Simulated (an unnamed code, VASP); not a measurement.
# CaO: VASP beside the unnamed code

File INCAR:

```
SYSTEM = CaO
PREC = Accurate
ENCUT = 520
EDIFF = 1E-6
ISMEAR = 0
SIGMA = 0.05
LREAL = .False.
LASPH = .True.
NELM = 60
ALGO = Normal
ISIF = 2
LWAVE = .False.
LCHARG = .False.
GGA = PE
NBANDS = 24
```

File KPOINTS:

```
Automatic mesh
0
Gamma
  9 9 6
  0 0 0
```

File POSCAR:

```
CaO
1.0
    3.9852425202      0.0000000000      0.0000000000
   -1.9926212601      3.4513212628      0.0000000000
    0.0000000000      0.0000000000      4.5957816743
Ca O
2 2
Direct
    0.3333333333      0.6666666667      0.7500000000
    0.6666666667      0.3333333333      0.2500000000
    0.3333333333      0.6666666667      0.2500000000
    0.6666666667      0.3333333333      0.7500000000
```

Input for the unnamed code:

```yaml
crystal:
  lattice:
    - [3.9852425202, 0.0, 0.0]
    - [-1.9926212601, 3.4513212628, 0.0]
    - [0.0, 0.0, 4.5957816743]
  atoms:
    - { symbol: Ca, position: [0.3333333333, 0.6666666667, 0.75] }
    - { symbol: Ca, position: [0.6666666667, 0.3333333333, 0.25] }
    - { symbol: O, position: [0.3333333333, 0.6666666667, 0.25] }
    - { symbol: O, position: [0.6666666667, 0.3333333333, 0.75] }
basis:
  ecutwfc: 520.0
kpoints:
  mp_grid: { grid: [9, 9, 6] }
hamiltonian:
  xc: pbe
scf:
  occupations: { method: gaussian, width: 0.05 }
output:
  forces: true
  stress: true
  eigenvalues: true
  write_density: true
  write_potential: true
  elf: true
  volumetric_format: npy
```

Alike in both runs: task single point; functional PBE; k mesh 9 × 9 × 6; occupations gaussian, width 0.05 eV; no spin polarisation.

|  | VASP | unnamed code |
| --- | --- | --- |
| version | VASP 6.6.1 | unnamed code |
| potentials or method | VASP PAW PBE potentials, release 64 (Ca_sv, O) | scalar-relativistic, plane waves, PAW |
| plane-wave cutoff (eV) | 520 | 520 |
| valence electrons in the cell | 32 | 32 |

The unnamed code gave:

| Quantity | Value |
| --- | --- |
| gap on the k mesh at the Fermi level (eV) | 3.17 |
| least direct gap on the mesh (eV) | 3.17 |
| pressure (GPa) | 6.0 |
| traceless stress, the component that is largest in VASP (GPa) | 5.18 |

Q: Estimate VASP's values.

A: gap on the k mesh at the Fermi level (eV): 3.15; least direct gap on the mesh (eV): 3.15; pressure (GPa): 6.6; traceless stress, the component that is largest in VASP (GPa): 5.40.

How long it took:

- unnamed code: 9.6 s of wall time on 1 thread of an Arm Neoverse N1, started by `dft run input.yaml --threads 1 --pin off --max-ram 2048MiB --backend cpu --events-out ev --progress --plain --runs-dir out`.

Each time is that of a single run on a shared host, so it is rough. A run may also have computed things that aren't shown. The unnamed code was a development build. These times show the scale of the cost.
